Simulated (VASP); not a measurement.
Input of a VASP 6.6.1 run:

The input INCAR:

```
SYSTEM = MgO
PREC = Accurate
ENCUT = 840
EDIFF = 1E-6
ISMEAR = 0
SIGMA = 0.05
LREAL = .False.
LASPH = .True.
NELM = 120
ALGO = Normal
ISIF = 2
LWAVE = .False.
LCHARG = .False.
GGA = PE
NBANDS = 42
GGA_COMPAT = .False.
```

File KPOINTS:

```
regular mesh
0
Gamma
  9 9 2
  0 0 0
```

The input POSCAR:

```
MgO
1.0
    3.2803754002      0.0000000000      0.0000000000
   -1.6401877001      2.8408884305      0.0000000000
    0.0000000000      0.0000000000     10.5147056238
Mg O
4 4
Direct
    0.3333333333      0.6666666667      0.9694791811
    0.0000000000      0.0000000000      0.2208070585
    0.0000000000      0.0000000000      0.7208070585
    0.6666666667      0.3333333333      0.4694791811
    0.3333333333      0.6666666667      0.7800540723
    0.0000000000      0.0000000000      0.5715040230
    0.0000000000      0.0000000000      0.0296578681
    0.6666666667      0.3333333333      0.2800540723
```

Potentials or basis: VASP PAW PBE potentials, release 64 (Mg_sv, O).

The run is started by

```sh
$ cat potpaw_PBE.64/Mg_sv/POTCAR potpaw_PBE.64/O/POTCAR > POTCAR
$ mpirun -np 1 vasp_std > vasp.out
```

Q: Estimate the pressure.

A: 6.6 GPa.

Q: Estimate the band gap on the k mesh.

A: 1.74 eV.

Q: Estimate the largest force.

A: 13.514 eV/Å.

Stress tensor (GPa, compression positive):
```
-1.03  0.00  0.00
 0.00 -1.03  0.00
 0.00  0.00 21.76
```

Caveat: the cell differs from its parent crystal (atom 6 (O) moved by +0.000 Å along [1 0 0] and +0.440 Å along [0 0 1]); the stress differs along the axes, from -1 to 22 GPa; forces of over 1 eV/Å act on the atoms, so gaps and moduli don't describe the material at rest. A k mesh can miss the band edges.

Run time: the PBE single point behind this (8 atoms in its input) took 3.6 min of wall time on one MPI rank of Intel Xeon Platinum 8488C (Sapphire Rapids). The host was shared with other jobs.
